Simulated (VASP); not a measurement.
Zr2Te3O: single point with PBE

Zr2Te3O:

```xyz
6
Lattice="5.3495 -0.3373 0.4728 1.6522 5.5762 1.0359 1.9708 3.3726 5.8616" Properties=species:S:1:pos:R:3 pbc="T T T"
Zr    2.6748   -0.1686    0.2364
Zr    1.8115    4.4744    3.4487
Te    4.4862    4.3058    3.6851
Te    7.0366    6.3099    5.8286
Te    1.9359    2.3016    1.5416
O     0.0000    0.0000    0.0000
```

The cell was generated, and may not be a known phase.

```yaml
Program: VASP 6.6.1
Task: single point
Functional: PBE
Potentials_or_basis: VASP PAW PBE potentials, release 64 (Zr_sv, Te, O)
Cutoff: 600 eV
k_mesh: 3 × 3 × 2
Occupations: gaussian, width 0.15 eV
Spin: no spin polarisation
Dipole_correction: no
Further_INCAR_settings: ALGO = Normal; EDIFF = 1e-06; NBANDS = 33
```

The pressure is 0.2 GPa. The largest force is 0.039 eV/Å and the band gap on the k mesh is zero (bands 24 and 25 overlap by 0.76 eV).

Forces in eV/Å, atoms in the order of the input:
```
Zr   0.000  0.000  0.000
Zr   0.000  0.000  0.000
Te   0.000  0.000  0.000
Te  -0.026  0.029 -0.007
Te   0.026 -0.029  0.007
O    0.000  0.000  0.000
```

Stress tensor (GPa, compression positive):
```
 0.03  0.06  0.11
 0.06  0.70  0.04
 0.11  0.04 -0.14
```

Levels at points of the mesh, in eV from the Fermi level:
| k point | band 21 | band 22 | band 23 | band 24 | band 25 | band 26 | band 27 | band 28 |
| --- | --- | --- | --- | --- | --- | --- | --- | --- |
| (0.00, 0.00, 0.00) | -1.67 | -1.48 | -0.48 | 0.15 | 0.20 | 0.25 | 0.28 | 0.66 |
| (0.00, 0.00, 0.50) | -2.53 | -1.57 | -1.14 | -0.71 | 0.39 | 1.15 | 1.24 | 1.64 |

Run time: 98 s on 1 thread of Intel Xeon 8481C, on a shared host, peak memory 0.37 GiB.

Caveat: the k points lie up to 0.48 Å⁻¹ apart, too coarse for converged energies and pressures of a metal; spin-orbit coupling is left out, which moves the levels of the heavy elements.
